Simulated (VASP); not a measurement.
A run of VASP 6.6.1 is set up as follows.

The input POSCAR:

```
MgS
1.0
    0.0000000000      2.6016500000      2.6016500000
    2.6016500000      0.0000000000      2.6016500000
    2.6016500000      2.6016500000      0.0000000000
S Mg
1 1
Direct
    0.5000000000      0.5000000000      0.5000000000
    0.0000000000      0.0000000000      0.0000000000
```

File INCAR.step1:

```
GGA = PE
ISMEAR = 0
SIGMA = 0.03
LWAVE = F
LCHARG = T
NBANDS = 20
PREC = Accurate
LASPH = T
LREAL = F
ALGO = Normal
EDIFF = 1E-6
NELM = 120
GGA_COMPAT = F
ENCUT = 520
EFERMI = MIDGAP
```

File KPOINTS.step1:

```
k-points
0
Gamma
  7 7 7
```

Contents of INCAR.step2:

```
GGA = PE
ISMEAR = -5
LWAVE = F
LCHARG = F
NBANDS = 20
PREC = Accurate
LASPH = T
LREAL = F
ALGO = Normal
EDIFF = 1E-6
NELM = 120
GGA_COMPAT = F
ENCUT = 520
EFERMI = MIDGAP
NEDOS = 4001
LORBIT = 11
EMIN = -11.7799
EMAX = 13.2201
ICHARG = 11
```

The input KPOINTS.step2:

```
Automatic mesh
0
Gamma
  27 27 27
  0 0 0
```

Potentials or basis: VASP PAW PBE potentials, release 64 (S, Mg).

The run is started by

```console
$ cat potpaw_PBE.64/S/POTCAR potpaw_PBE.64/Mg/POTCAR > POTCAR
$ cp INCAR.step1 INCAR
$ cp KPOINTS.step1 KPOINTS
$ mpirun -np 1 vasp_std > vasp.out
$ cp INCAR.step2 INCAR
$ cp KPOINTS.step2 KPOINTS
$ mpirun -np 1 vasp_std > vasp.out
```

(1) What does it give for the band gap on the k mesh?

Answers

(1) 2.79 eV (least direct gap 3.71 eV).

Caveat: an odd mesh through Γ misses points on the zone boundary, where band edges can lie.

Time and hardware: the VASP run behind this (2 atoms in its input) took 1.9 min (wall time) on one MPI rank of AMD EPYC 7R13 (Zen 3). The host was shared with other jobs.
